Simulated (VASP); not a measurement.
Here is a VASP 6.6.1 calculation.

File INCAR:

```
SYSTEM = GaSb
PREC = Accurate
ENCUT = 520
EDIFF = 1E-6
ISMEAR = -1
SIGMA = 0.05
LREAL = .FALSE.
LASPH = .TRUE.
NELM = 80
ALGO = Normal
ISIF = 2
LWAVE = .FALSE.
LCHARG = .FALSE.
NBANDS = 16
```

KPOINTS

```
Automatic mesh
0
G
  6 6 6
  0 0 0
```

The input POSCAR:

```
GaSb
1.0
    0.0000000000      3.0590000000      3.0590000000
    3.0590000000      0.0000000000      3.0590000000
    3.0590000000      3.0590000000      0.0000000000
Sb Ga
1 1
Direct
    0.7464400000      0.7487670000      0.7510240000
    0.0030720000      0.0033550000     -0.0061300000
```

Potentials or basis: VASP PAW LDA potentials, release 64 (Sb, Ga_d).

Command:

```bash
$ cat potpaw_LDA.64/Sb/POTCAR potpaw_LDA.64/Ga_d/POTCAR > POTCAR
$ mpirun -np 1 vasp_std > vasp.out
```

(1) Predict the band gap on the k mesh.

(2) Predict the pressure.

Answers

(1) 0.10 eV.

(2) -1.4 GPa.

Caveat: the cell differs from its parent crystal (atoms moved at random); spin-orbit coupling is left out, which moves the levels of the heavy elements.

Time and hardware: the LDA single point behind this (2 atoms in its input) took 58 s of wall time on one MPI rank of Intel Xeon 8259CL. The host was shared with other jobs.
